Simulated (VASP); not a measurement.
A run of VASP 6.6.1 is set up as follows.

Contents of INCAR:

```
SYSTEM = Ti
PREC     = Accurate       ! precision mode
ENCUT    = 500            ! plane-wave cutoff, eV
EDIFF    = 1E-6           ! SCF threshold, eV
ISMEAR   = 0              ! smearing method
SIGMA    = 0.1            ! smearing width, eV
LREAL    = .False.        ! projectors in reciprocal space
LASPH    = .True.         ! aspherical terms in the spheres
NELM     = 120            ! most SCF steps
ALGO     = Normal         ! electronic algorithm
ISIF     = 2              ! what is computed and relaxed
LWAVE    = .False.        ! write WAVECAR
LCHARG   = .False.        ! write CHGCAR
GGA      = PS             ! functional
NBANDS   = 19             ! bands
GGA_COMPAT= .False.
```

KPOINTS

```
Automatic mesh
0
Gamma
  18 18 10
  0 0 0
```

Contents of POSCAR:

```
Ti
1.0
    2.9500000000      0.0000000000      0.0000000000
   -1.4750000000      2.5547749412      0.0000000000
    0.0000000000      0.0000000000      4.6800000000
Ti
2
Direct
    0.3333333333      0.6666666667      0.2500000000
    0.6666666667      0.3333333333      0.7500000000
```

Potentials or basis: VASP PAW PBE potentials, release 64 (Ti_sv).

Launch:

```console
$ cat potpaw_PBE.64/Ti_sv/POTCAR > POTCAR
$ mpirun -np 1 vasp_std > vasp.out
```

Q: Predict the pressure.

A: -6.0 GPa.

Q: Estimate the band gap on the k mesh.

A: Zero (bands 12 and 13 overlap by 1.09 eV).

Stress tensor (GPa, compression positive):
```
-5.85  0.00  0.00
 0.00 -5.85  0.00
 0.00  0.00 -6.32
```

Caveat: the cell stands under tension; the PAW data sets were made with another functional, which shifts forces and pressure a little.

Time and hardware: the PBEsol single point behind this (2 atoms in its input) took 75 s (wall time) on one MPI rank of Intel Xeon (Emerald Rapids). The host was shared with other jobs, which can slow a run.
